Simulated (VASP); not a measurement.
Set up this calculation in VASP 6.6.1, as the native input.

```yaml
Task: single point
Functional: PBE
Potentials_or_basis: VASP PAW PBE potentials, release 64 (Pt)
Cutoff: 500 eV
k_mesh: 20 × 20 × 20
Occupations: gaussian, width 0.1 eV
Spin: no spin polarisation
Dipole_correction: no
Further_INCAR_settings: ALGO = Normal; EDIFF = 1e-06; NBANDS = 11
```

The structure of Pt lies in POSCAR:

```
Pt
1.0
    0.0000000000      1.7557106678      1.7557106678
    1.7557106678      0.0000000000      1.7557106678
    1.7557106678      1.7557106678      0.0000000000
Pt
1
Direct
    0.0000000000      0.0000000000      0.0000000000
```

These files were run (other wordings do the same):

INCAR

```
SYSTEM = Pt
PREC = Accurate
ENCUT = 500
EDIFF = 1E-6
ISMEAR = 0
SIGMA = 0.1
LREAL = .FALSE.
LASPH = .TRUE.
NELM = 120
ALGO = Normal
ISIF = 2
LWAVE = .FALSE.
LCHARG = .FALSE.
GGA = PE
NBANDS = 11
GGA_COMPAT = .FALSE.
```

KPOINTS

```
Automatic mesh
0
G
  20 20 20
  0 0 0
```

Potentials or basis: VASP PAW PBE potentials, release 64 (Pt).

Command:

```sh
$ cat potpaw_PBE.64/Pt/POTCAR > POTCAR
$ mpirun -np 1 vasp_std > vasp.out
```

Results of the run:

* Pressure: 242.0 GPa
* Band gap on the k mesh: zero (bands 5 and 6 overlap by 4.01 eV)

Caveat: the cell stands under pressure; spin-orbit coupling is left out, which moves the levels of the heavy elements.

Run time: 19 s on 1 thread of Intel(R) Xeon(R) Processor (Emerald Rapids), with other jobs on the host, peak memory 0.15 GiB.
